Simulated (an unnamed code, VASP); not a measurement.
**RbCl in VASP and in the unnamed code**

```xyz
2
Lattice="0.0000 3.2849 3.2849 3.2849 0.0000 3.2849 3.2849 3.2849 0.0000" Properties=species:S:1:pos:R:3 pbc="T T T"
Rb    0.0000    0.0000    0.0000
Cl    3.2849    3.2849    3.2849
```

Change from the starting cell: volume scaled by 1.01.

Alike in both runs: task single point; functional PBEsol; k mesh 7 × 7 × 7; occupations fermi-dirac, width 0.02 eV; no spin polarisation.

|  | VASP | unnamed code |
| --- | --- | --- |
| version | VASP 6.6.1 | unnamed code |
| potentials or method | VASP PAW PBE potentials, release 64 (Rb_sv, Cl), cutoff 500 eV | all-electron LAPW, scalar-relativistic |

|  | VASP | unnamed code | unnamed code less VASP |
| --- | --- | --- | --- |
| gap on the k mesh at the Fermi level (eV) | 4.86 | 4.86 | +0.004 |
| pressure (GPa) | -0.2 | -0.2 | -0.01 |

VASP's potentials were made for PBE, not for PBEsol. The unnamed code ran all-electron here, and VASP with PAW potentials.

Cost of the runs:

- unnamed code: 5.9 s of wall time on 1 thread of an Arm Neoverse V2, started by `dft run input.yaml --threads 1 --pin off --max-ram 3072MiB --backend cpu --events-out ev --progress --plain --runs-dir out`.

Each run was timed once on a host shared with other jobs, which can slow it. A time includes anything else that the run computed. The unnamed code was a development build.
